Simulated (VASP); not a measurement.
Write the native input for VASP 6.6.1 that does the following.

| Item | Value |
| --- | --- |
| Task | single point |
| Functional | PBE |
| Dispersion | D3(BJ) |
| Potentials or basis | VASP PAW PBE potentials, release 64 (Zn, Si, P) |
| Cutoff | 500 eV |
| k mesh | 4 × 4 × 5 |
| Occupations | gaussian, width 0.01 eV |
| Spin | no spin polarisation |
| Dipole correction | no |
| Further INCAR settings | ALGO = Normal; EDIFF = 1e-06; NBANDS = 36; ISYM = 0 |

The structure of ZnSiP2 lies in POSCAR:

```
ZnSiP2
1.0
   -2.6867030000      2.6867030000      5.2300310000
    2.6867030000     -2.6867030000      5.2300310000
    2.6867030000      2.6867030000     -5.2300310000
Zn Si P
2 2 4
Direct
    0.0000000000      0.0000000000      0.0000000000
    0.7500000000      0.2500000000      0.5000000000
    0.5000000000      0.5000000000      0.0000000000
    0.2500000000      0.7500000000      0.5000000000
    0.3750000000      0.3923010000      0.5173010000
    0.8750000000      0.8576990000      0.4826990000
    0.6076990000      0.1250000000      0.9826990000
    0.1423010000      0.6250000000      0.0173010000
```

The input as run:

INCAR

```
SYSTEM = ZnSiP2
PREC = Accurate
ENCUT = 500
EDIFF = 1E-6
ISMEAR = 0
SIGMA = 0.01
LREAL = .FALSE.
LASPH = .TRUE.
NELM = 120
ALGO = Normal
ISIF = 2
LWAVE = .FALSE.
LCHARG = .FALSE.
GGA = PE
IVDW = 12
NBANDS = 36
ISYM = 0
GGA_COMPAT = .FALSE.
```

KPOINTS

```
regular mesh
0
G
  4 4 5
  0 0 0
```

Potentials or basis: VASP PAW PBE potentials, release 64 (Zn, Si, P).

The run is started by

```sh
$ cat potpaw_PBE.64/Zn/POTCAR potpaw_PBE.64/Si/POTCAR potpaw_PBE.64/P/POTCAR > POTCAR
$ mpirun -np 1 vasp_std > vasp.out
```

Results of the run:

- Pressure: -1.0 GPa
- Largest force: 0.025 eV/Å
- Band gap on the k mesh: 1.32 eV
- Dispersion energy per atom: -0.350 eV

Wall time 4.7 min on 1 thread of Intel Xeon 8259CL, with other jobs on the host, peak memory 0.43 GiB.
